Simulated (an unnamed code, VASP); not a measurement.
**Two plane-wave programs on Mg**

```
CELL_PARAMETERS angstrom
2.79130 -1.52450 -0.27814
2.79130 1.52450 -0.27814
-1.32907 0.00000 2.85263
ATOMIC_POSITIONS crystal
Mg 0.38647 0.38647 0.27390
```

Alike in both runs: task relaxation of cell and atoms; functional PBE; k mesh 14 × 14 × 14; occupations gaussian, width 0.1 eV; no spin polarisation.

|  | VASP | unnamed code |
| --- | --- | --- |
| version | VASP 6.6.1 | unnamed code |
| potentials or method | VASP PAW PBE potentials, release 64 (Mg), cutoff 600 eV | scalar-relativistic, plane waves, PAW |
| valence electrons in the cell | 2 | 10 |

The unnamed code gave:

| Property | Result |
| --- | --- |
| gap on the k mesh at the Fermi level, each at its own relaxed structure (eV) | none |
| relaxed volume (Å³/atom) | 23.17 |
| relaxed cell length with the largest relative difference (Å) | 3.200 |

**Question.** Estimate VASP's values.

**Answer.** gap on the k mesh at the Fermi level, each at its own relaxed structure (eV): none; relaxed volume (Å³/atom): 23.09; relaxed cell length with the largest relative difference (Å): 3.195.

A gap of «none» marks a metal or a gap that the smearing closes. VASP's potentials hold 2 valence electrons a cell and the unnamed code's 10, so a difference there can come from the potentials and not from the codes.

Run times:

- unnamed code: 31 s of wall time on 2 threads of an Intel Xeon Platinum 8259CL (Skylake/Cascade Lake), started by `dft run input.yaml --threads 2 --pin off --max-ram 5120MiB --backend cpu --events-out ev --progress --plain --runs-dir out`.

Each time is that of a single run on a shared host, so it is rough. The unnamed code's time covers its whole relaxation, of 6 steps. The unnamed code was a development build. These times show the scale of the cost.
